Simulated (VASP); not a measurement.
# Ti8HC8 (a cell with a defect) in VASP: single point with PBE

Aim: the single point of Ti8HC8 (a cell with a defect) with PBE.

Program: VASP 6.6.1. These are calculated values, not measurements. Logs are shortened: lines on timing, memory, paths and dates and some standing lists are left out, and cuts for length are marked.

### Step 1. The cell of the first run

The cell holds a defect, 17 atoms: a = 6.121 Å, b = 6.121 Å, c = 6.121 Å, α = 60.00°, β = 60.00°, γ = 60.00°.

### Step 2. Single point, PBE

Contents of INCAR:

```
SYSTEM = Ti8HC8
PREC = Accurate ; ENCUT = 520
EDIFF = 1E-6 ; ISMEAR = -1
SIGMA = 0.05 ; LREAL = .False.
LASPH = .True. ; NELM = 120
ALGO = Normal ; ISIF = 2
LWAVE = .False. ; LCHARG = .False.
GGA = PE ; NBANDS = 78
GGA_COMPAT = .False.
```

Contents of KPOINTS:

```
Automatic mesh
0
Gamma
  3 3 3
  0 0 0
```

Contents of POSCAR:

```
Ti8HC8
1.0
    0.0000000000      4.3280000000      4.3280000000
    4.3280000000      0.0000000000      4.3280000000
    4.3280000000      4.3280000000      0.0000000000
Ti C H
8 8 1
Direct
    0.0045835259     -0.0119770102     -0.0022055222
    0.0008207024     -0.0014140481      0.4963565157
    0.0045114372      0.5038568623     -0.0022397181
   -0.0009878697      0.4983439233      0.4986089418
    0.4997335952     -0.0008997227     -0.0035686229
    0.4992331331     -0.0014119686      0.4963602126
    0.4887437616      0.5039008780     -0.0022160351
    0.4992121072      0.5002250462      0.4963451941
    0.2487502311      0.2487770333      0.2486894640
    0.2526759473      0.2476181839      0.7464046904
    0.2487502311      0.7480945009      0.2486980129
    0.2495279575      0.7488613678      0.7470399723
    0.7520477126      0.2513908272      0.2394710028
    0.7482862754      0.2476314695      0.7464152033
    0.7494440850      0.7480884935      0.2486910813
    0.7482668669      0.7520277264      0.7464096580
    0.8446385166      0.3438201248     -0.0384026109
```

Potentials or basis: VASP PAW PBE potentials, release 64 (Ti_sv, C, H).

Run with:

```sh
$ cat potpaw_PBE.64/Ti_sv/POTCAR potpaw_PBE.64/C/POTCAR potpaw_PBE.64/H/POTCAR > POTCAR
$ mpirun -np 1 vasp_std > vasp.out
```

OUTCAR:

```text
SYSTEM = Ti8HC8
   PREC = Accurate
   ENCUT = 520
   EDIFF = 1E-6
   ISMEAR = -1
   LREAL = .False.
   LASPH = .True.
   NELM = 120
   ISIF = 2
   GGA = PE

 ion  position               nearest neighbor table
   1  0.005  0.988  0.998-  17 1.83  12 2.12  11 2.14  15 2.14  13 2.19  14 2.20  10 2.20
   2  0.001  0.999  0.496-   9 2.16  11 2.16  14 2.16  16 2.16  12 2.16  13 2.19
   3  0.005  0.504  0.998-  17 1.83  12 2.12  15 2.14   9 2.14  13 2.19  10 2.20  16 2.20
   4  0.999  0.498  0.499-  15 2.16   9 2.16  11 2.16  14 2.17  10 2.17  16 2.17
   5  0.500  0.999  0.996-  14 2.15  10 2.15  16 2.15   9 2.17  15 2.17  11 2.17
   6  0.499  0.999  0.496-   9 2.16  15 2.16  10 2.16  16 2.16  12 2.16  13 2.19
   7  0.489  0.504  0.998-  17 1.83  12 2.12  11 2.14   9 2.14  13 2.19  14 2.20  16 2.20
   8  0.499  0.500  0.496-  15 2.16  11 2.16  10 2.16  14 2.16  12 2.16  13 2.19
   9  0.249  0.249  0.249-   7 2.14   3 2.14   2 2.16   6 2.16   4 2.16   5 2.17
  10  0.253  0.248  0.746-   5 2.15   6 2.16   8 2.16   4 2.17   3 2.20   1 2.20
  11  0.249  0.748  0.249-   1 2.14   7 2.14   8 2.16   2 2.16   4 2.16   5 2.17
  12  0.250  0.749  0.747-   1 2.12   7 2.12   3 2.12   8 2.16   2 2.16   6 2.16
  13  0.752  0.251  0.239-  17 1.39   3 2.19   7 2.19   1 2.19   6 2.19   2 2.19   8 2.19
  14  0.748  0.248  0.746-   5 2.15   2 2.16   8 2.16   4 2.17   7 2.20   1 2.20
  15  0.749  0.748  0.249-   1 2.14   3 2.14   8 2.16   6 2.16   4 2.16   5 2.17
  16  0.748  0.752  0.746-   5 2.15   6 2.16   2 2.16   4 2.17   3 2.20   7 2.20
  17  0.845  0.344  0.962-  13 1.39   1 1.83   7 1.83   3 1.83

  LATTYP: Found a face centered cubic cell.
 ALAT       =     8.6560000000

  Lattice vectors:

 A1 = (   0.0000000000,   4.3280000000,   4.3280000000)
 A2 = (   4.3280000000,   0.0000000000,   4.3280000000)
 A3 = (   4.3280000000,   4.3280000000,   0.0000000000)

Analysis of symmetry for initial positions (statically):
=====================================================================
 Subroutine PRICEL returns:
 Original cell was already a primitive cell.

 Routine SETGRP: Setting up the symmetry group for a
 face centered cubic supercell.

 Subroutine GETGRP returns: Found  1 space group operations
 (whereof  1 operations were pure point group operations)
 out of a pool of 48 trial point group operations.

The static configuration has the point symmetry C_1 .

Analysis of symmetry for dynamics (positions and initial velocities):
=====================================================================
 Subroutine PRICEL returns:
 Original cell was already a primitive cell.

 Routine SETGRP: Setting up the symmetry group for a
 face centered cubic supercell.

 Subroutine GETGRP returns: Found  1 space group operations
 (whereof  1 operations were pure point group operations)
 out of a pool of 48 trial point group operations.

The dynamic configuration has the point symmetry C_1 .

 Subroutine INISYM returns: Found  1 space group operations
 (whereof  1 operations are pure point group operations),
 and found     1 'primitive' translations

----------------------------------------------------------------------------------------

                                     Primitive cell

  volume of cell :     162.1406

  direct lattice vectors                    reciprocal lattice vectors
     0.000000000  4.328000000  4.328000000    -0.115526802  0.115526802  0.115526802
     4.328000000  0.000000000  4.328000000     0.115526802 -0.115526802  0.115526802
     4.328000000  4.328000000  0.000000000     0.115526802  0.115526802 -0.115526802

  length of vectors
     6.120716298  6.120716298  6.120716298     0.200098291  0.200098291  0.200098291

  position of ions in fractional coordinates (direct lattice)
     0.004583526  0.988022990  0.997794478
     0.000820702  0.998585952  0.496356516
     0.004511437  0.503856862  0.997760282
     0.999012130  0.498343923  0.498608942
     0.499733595  0.999100277  0.996431377
     0.499233133  0.998588031  0.496360213
[... 9 lines left out ...]
     0.748266867  0.752027726  0.746409658
     0.844638517  0.343820125  0.961597389

  ion indices of the primitive-cell ions
   primitive index   ion index
                 1           1
                 2           2
                 3           3
                 4           4
                 5           5
                 6           6
[... 9 lines left out ...]
                16          16
                17          17

----------------------------------------------------------------------------------------

 KPOINTS: Automatic mesh

Automatic generation of k-mesh.
 Grid dimensions read from file:
 generate k-points for:    3    3    3

 Generating k-lattice:

  Cartesian coordinates                     Fractional coordinates (reciprocal lattice)
    -0.038508934  0.038508934  0.038508934     0.333333333  0.000000000  0.000000000
     0.038508934 -0.038508934  0.038508934     0.000000000  0.333333333  0.000000000
     0.038508934  0.038508934 -0.038508934     0.000000000  0.000000000  0.333333333

  Length of vectors
     0.066699430  0.066699430  0.066699430

  Shift w.r.t. Gamma in fractional coordinates (k-lattice)
     0.000000000  0.000000000  0.000000000

 Subroutine IBZKPT returns following result:
 ===========================================

 Found     14 irreducible k-points:

 Following reciprocal coordinates:
            Coordinates               Weight
  0.000000  0.000000  0.000000      1.000000
  0.333333  0.000000  0.000000      2.000000
  0.000000  0.333333  0.000000      2.000000
  0.000000  0.000000  0.333333      2.000000
  0.333333  0.333333  0.333333      2.000000
  0.333333  0.333333  0.000000      2.000000
  0.000000  0.333333  0.333333      2.000000
  0.333333  0.000000  0.333333      2.000000
 -0.333333  0.333333  0.000000      2.000000
  0.000000 -0.333333  0.333333      2.000000
  0.333333  0.000000 -0.333333      2.000000
  0.333333  0.333333 -0.333333      2.000000
 -0.333333  0.333333 -0.333333      2.000000
  0.333333 -0.333333 -0.333333      2.000000
   k-points           NKPTS =     14   k-points in BZ     NKDIM =     14   number of bands    NBANDS=     78
   number of dos      NEDOS =    301   number of ions     NIONS =     17
   total plane-waves  NPLWV = 110592
   dimension x,y,z NGX =    48 NGY =   48 NGZ =   48
   dimension x,y,z NGXF=    96 NGYF=   96 NGZF=   96
   ions per type =               8   8   1
   NGX,Y,Z   is equivalent  to a cutoff of  13.04, 13.04, 13.04 a.u.
   NGXF,Y,Z  is equivalent  to a cutoff of  26.07, 26.07, 26.07 a.u.
 SYSTEM =  Ti8HC8
   PREC   = accura    normal or accurate (medium, high low for compatibility)
   ISTART =      0    job   : 0-new  1-cont  2-samecut
   ICHARG =      2    charge: 1-file 2-atom 10-const
   ISPIN  =      1    spin polarized calculation?
   LNONCOLLINEAR =      F non collinear calculations
   LSORBIT =      F    spin-orbit coupling
   LASPH  =      T    aspherical Exc in radial PAW
   ENCUT  =  520.0 eV  38.22 Ry    6.18 a.u.  11.38 11.38 11.38*2*pi/ulx,y,z
   NELM   =    120;   NELMIN=  2; NELMDL= -5     # of ELM steps
   EDIFF  = 0.1E-05   stopping-criterion for ELM
   LREAL  =      F    real-space projection
   EDIFFG = 0.1E-04   stopping-criterion for IOM
   NSW    =      0    number of steps for IOM
   IBRION =     -1    ionic relax: 0-MD 1-quasi-New 2-CG
   NFREE  =      0    steps in history (QN), initial steepest desc. (CG)
   ISIF   =      2    stress and relaxation
   ISYM   =      2    0-nonsym 1-usesym 2-fastsym
   POTIM  = 0.5000    time-step for ionic-motion
   TEBEG  =    0.0;   TEEND  =   0.0 temperature during run
   PSTRESS=    0.0 pullay stress
   NELECT =     129.0000    total number of electrons
   NUPDOWN=      -1.0000    fix difference up-down
   EMIN   =  10.00;   EMAX   =-10.00  energy-range for DOS
   EFERMI =   0.00;   METHOD = LEGACY
   ISMEAR =    -1;   SIGMA  =   0.05  broadening in eV -4-tet -1-fermi 0-gaus
   EFERMI_NEDOS =   21; number of points for ismear=-14 and -15
   IALGO  =     38    algorithm
   IMIX   =      4    mixing-type and parameters
     AMIX     =   0.40;   BMIX     =  1.00
     AMIX_MAG =   1.60;   BMIX_MAG =  1.00
  volume/ion in A,a.u.               =       9.54        64.36
  Fermi-wavevector in a.u.,A,eV,Ry     =   1.516960  2.866639 31.309290  2.301168
  Thomas-Fermi vector in A             =   2.626280
   LORBIT       =      0    0 simple, 1 ext, 2 COOP (PROOUT), +10 PAW based schemes
   GGA     = PE    functional components
   LHFCALC =     F    Hartree Fock is set to
   AEXX    =    0.0000 exact exchange contribution
   IVDW    =     0    specifies the selected vdW correction
   LEPSILON=     F    determine dielectric tensor
   LRPA    =     F    only Hartree local field effects (RPA)
 non-spin polarized calculation
  energy-cutoff  :      520.00
  volume of cell :      162.14
 maximum number of plane-waves:      4395
 NGX is ok and might be reduce to    48

 number of electron     129.0000001 magnetization

 Free energy of the ion-electron system (eV)
  ---------------------------------------------------
  ext. energy  EPLUGINS =         0.00000000
  ---------------------------------------------------
  free energy    TOTEN  =      -151.81905455 eV

  energy without entropy =     -151.80398173  energy(sigma->0) =     -151.81151814

 E-fermi :   9.9222     XC(G=0): -12.7714

 val. band max:        9.5533344865   @ k =   0.0000   0.0000   0.0000
 cond. band min:       9.9724964067   @ k =   0.0000   0.0000   0.3333
 fundamental gap:      0.4191619202
 Fermi energy:         9.9221983014

 k-point     1 :       0.0000    0.0000    0.0000
  band No.  band energies     occupation
      1     -47.0280      2.00000
      2     -46.9658      2.00000
      3     -46.9657      2.00000
      4     -46.9620      2.00000
      5     -46.9337      2.00000
      6     -46.9336      2.00000
[... 68 lines left out ...]
     75      12.2779      0.00000
     76      12.3921      0.00000
[... 1025 lines left out ...]
     75      12.1640      0.00000
     76      12.2046      0.00000
 [bands above 76 left out]

------------------------ aborting loop because EDIFF is reached ----------------------------------------

  FORCE on cell =-STRESS in cart. coord.  units (eV):
  Direction    XX          YY          ZZ          XY          YZ          ZX
  --------------------------------------------------------------------------------------
  -------------------------------------------------------------------------------------
  Total        4.1178658      4.1172847      4.1150804     -1.8035895      1.7870843      1.7932196
  in kB       40.6903118     40.6845695     40.6627884    -17.8220035     17.6589086     17.7195346
  external PRESSURE =      40.6792232 kB  Pullay stress =       0.0000000 kB

 VOLUME and BASIS-vectors are now :
 -----------------------------------------------------------------------------
  energy-cutoff  :      520.00
  volume of cell :      162.14
      direct lattice vectors                 reciprocal lattice vectors
     0.000000000  4.328000000  4.328000000    -0.115526802  0.115526802  0.115526802
     4.328000000  0.000000000  4.328000000     0.115526802 -0.115526802  0.115526802
     4.328000000  4.328000000  0.000000000     0.115526802  0.115526802 -0.115526802

 POSITION                                       TOTAL-FORCE (eV/Angst)
 -----------------------------------------------------------------------------------
      8.59462      4.33829      4.29600        -0.110215     -0.013950      0.013257
      6.47011      2.15178      4.32543        -0.040759     -0.042392      0.039506
      6.49900      4.33783      2.20022        -0.012285     -0.012105      0.111901
      4.31481      6.48170      6.48056         0.016980      0.016698     -0.017252
      8.63666      6.47540      6.48695        -0.052228     -0.051273      0.050449
      6.47014      4.30893      6.48257        -0.040730     -0.040273      0.041679
[... 9 lines left out ...]
      6.48524      6.46896      6.49327        -0.034912     -0.032261      0.032341
      5.64985      7.81739      5.14365         0.623638      0.620084     -0.613720
 -----------------------------------------------------------------------------------
    total drift:                               -0.000311     -0.000063      0.000271

  FREE ENERGIE OF THE ION-ELECTRON SYSTEM (eV)
  ---------------------------------------------------
  free  energy   TOTEN  =      -151.8190545526 eV

  energy  without entropy=     -151.8039817321  energy(sigma->0) =     -151.81151814
```

Run time: 3.2 min. Hardware: 1 thread of Intel Xeon (Emerald Rapids), shared host; peak memory 0.39 GiB.

What came out:

| Quantity | Value |
| --- | --- |
| Free energy | -151.8191 eV |
| Pressure | 4.1 GPa |
| Largest force | 1.072 eV/Å |
| Band gap on the k mesh | zero (an odd number of electrons rules out a gap without spin polarisation) |

Forces on the atoms (eV/Å):
```
Ti  -0.110 -0.014  0.013
Ti  -0.041 -0.042  0.040
Ti  -0.012 -0.012  0.112
Ti   0.017  0.017 -0.017
Ti  -0.052 -0.051  0.050
Ti  -0.041 -0.040  0.042
Ti  -0.013 -0.111  0.013
Ti  -0.045 -0.039  0.038
C   -0.025 -0.022  0.022
C   -0.032 -0.034  0.032
C   -0.022 -0.022  0.026
C   -0.042 -0.042  0.042
C   -0.114 -0.114  0.113
C   -0.034 -0.034  0.033
C   -0.022 -0.026  0.022
C   -0.035 -0.032  0.032
H    0.624  0.620 -0.614
```

Stress tensor (GPa, compression positive):
```
 4.07 -1.78  1.77
-1.78  4.07  1.77
 1.77  1.77  4.07
```

Levels at points of the mesh, in eV from the Fermi level:
| k point | band 62 | band 63 | band 64 | band 65 | band 66 | band 67 |
| --- | --- | --- | --- | --- | --- | --- |
| (0.00, 0.00, 0.00) | -0.42 | -0.42 | -0.37 | 0.26 | 0.27 | 0.27 |

Caveat: the k points lie up to 0.42 Å⁻¹ apart, too coarse for converged energies and pressures of a metal; an odd number of electrons without spin polarisation forces a metal; a magnetic or distorted state may lie lower.

The gap in the log of VASP goes by the Fermi energy; the results here count the filled bands.